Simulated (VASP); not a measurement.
Runs of VASP 6.6.1 on Zr. The structure is that of space group Pm-3m (No. 221), or close to it. The cells are those of the table. This isn't the form of Zr at room conditions, which is hcp.

```tsv
cell	gap on the mesh (eV)	pressure (GPa)
a = 2.921 Å, 1 atom	none	-0.1
a = 2.871 Å, 1 atom	none	(b)
a = 2.921 Å, angles 90.0, 90.0, 91.1°, 1 atom	none	(a)
a = 2.968 Å, 1 atom	none	-3.3
a = 2.896 Å, 1 atom	none	1.7
```

Alike in all rows: task electric field gradients; level PBE; potentials or basis VASP PAW PBE potentials, release 64 (Zr_sv); no spin polarisation; k mesh 13 × 13 × 13; cutoff (eV) 400; smearing fermi-dirac 0.05 eV.

Problem. Estimate the missing entries.

Solution. (a) -0.2; (b) 3.7.

Caveats: the cell stands under pressure (at least some runs); the cell stands under tension (at least some runs).

A k mesh can miss the band edges, and the runs leave out spin-orbit coupling on Zr.

A gap of «none» marks levels without a gap at the run's occupations.

Timing: 5 timed runs behind this took 7.8 to 32 s of wall time each (median 16 s), on one MPI rank of Intel Xeon (Emerald Rapids) or Intel Xeon 8481C. Launch command: `mpirun -np 1 vasp_std > vasp.out`. The hosts were shared, so the times are rough.
